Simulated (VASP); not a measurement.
Li3C2: single point with PBE

The system is Li3C2.

```
CELL_PARAMETERS angstrom
4.03987 -1.28348 0.07076
4.03987 1.28348 0.07076
-2.08518 0.00000 5.95476
ATOMIC_POSITIONS crystal
Li 0.18240 0.18240 0.18087
Li 0.81760 0.81760 0.81913
Li 0.50000 0.50000 0.50000
C 0.76383 0.76383 0.45785
C 0.23617 0.23617 0.54215
```

| Item | Value |
| --- | --- |
| Program | VASP 6.6.1 |
| Task | single point |
| Functional | PBE |
| Potentials or basis | VASP PAW PBE potentials, release 64 (Li_sv, C) |
| Cutoff | 520 eV |
| k mesh | 16 × 16 × 6 |
| Occupations | gaussian, width 0.1 eV |
| Spin | no spin polarisation |
| Dipole correction | no |
| Further INCAR settings | ALGO = Fast; EDIFF = 1e-07; NBANDS = 16 |

| Item | Value |
| --- | --- |
| Largest force | 0.027 eV/Å |
| Band gap on the k mesh | zero (an odd number of electrons rules out a gap without spin polarisation) |

Forces in eV/Å, atoms in the order of the input:
```
Li  -0.001  0.000 -0.009
Li   0.001  0.000  0.009
Li   0.000  0.000  0.000
C    0.020  0.000 -0.018
C   -0.020  0.000  0.018
```

Levels at points of the mesh, in eV from the Fermi level:
```csv
k point,band 7,band 8,band 9,band 10,band 11,band 12
"(0.00, 0.00, 0.00)",-5.96,-2.67,0.88,2.81,3.33,3.88
"(0.50, 0.00, 0.00)",-3.39,-2.46,-1.57,3.09,3.77,5.14
"(0.50, 0.50, 0.00)",-5.98,-1.69,-0.22,2.01,2.45,5.12
"(0.00, 0.00, 0.50)",-5.96,-1.76,-0.77,3.49,3.97,4.46
"(0.50, 0.00, 0.50)",-3.33,-2.52,-1.52,3.04,3.93,5.66
"(0.50, 0.50, 0.50)",-5.98,-1.48,-0.14,0.48,4.81,4.86
```

Wall time 7.5 min on 1 thread of Intel(R) Xeon(R) 6975P-C (Granite Rapids) (shared host), peak memory 0.45 GiB.
